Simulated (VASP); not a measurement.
Input of a VASP 6.6.1 run:

The input INCAR:

```
ALGO     = Normal         # electronic algorithm
EDIFF    = 1E-6           # SCF threshold, eV
ENCUT    = 500            # plane-wave cutoff, eV
GGA      = PE             # functional
GGA_COMPAT= False        
ISIF     = 2              # what is computed and relaxed
ISMEAR   = 1              # smearing method
LASPH    = True           # aspherical terms in the spheres
LCHARG   = True           # write CHGCAR
LELF     = True           # ELF
LREAL    = False          # projectors in reciprocal space
LVHAR    = True         
LWAVE    = False          # write WAVECAR
NBANDS   = 35             # bands
NELM     = 120            # most SCF steps
PREC     = Accurate       # precision mode
SIGMA    = 0.3            # smearing width, eV
```

The input KPOINTS:

```
k-points
0
Gamma
  8 8 2
```

Contents of POSCAR:

```
WS2
1.0
    3.1800000000      0.0000000000      0.0000000000
   -1.5900000000      2.7539610000      0.0000000000
    0.0000000000      0.0000000000     12.5000000000
W S
2 4
Direct
    0.3333333333      0.6666666667      0.2500000000
    0.6666666667      0.3333333333      0.7500000000
    0.3333333333      0.6666666667      0.6250000000
    0.6666666667      0.3333333333      0.1250000000
    0.3333333333      0.6666666667      0.8750000000
    0.6666666667      0.3333333333      0.3750000000
```

Potentials or basis: VASP PAW PBE potentials, release 64 (W_sv, S).

Run with:

```sh
$ cat potpaw_PBE.64/W_sv/POTCAR potpaw_PBE.64/S/POTCAR > POTCAR
$ mpirun -np 1 vasp_std > vasp.out
```

Problem. Predict the largest force.

Solution. 0.132 eV/Å.

Problem. Estimate the pressure.

Solution. 2.2 GPa.

Problem. Predict the band gap on the k mesh.

Solution. 1.20 eV (least direct gap 2.19 eV).

Stress tensor (GPa, compression positive):
```
1.62 0.00 0.00
0.00 1.62 0.00
0.00 0.00 3.47
```

Caveat: spin-orbit coupling is left out, which moves the levels of the heavy elements; this functional lacks dispersion, which binds layers or chains, so the pressure and a relaxed spacing across them are unreliable. A k mesh can miss the band edges.

Time and hardware: the PBE single point behind this (6 atoms in its input) took 70 s of wall time on one MPI rank of Intel Xeon (Emerald Rapids). The host was shared with other jobs.
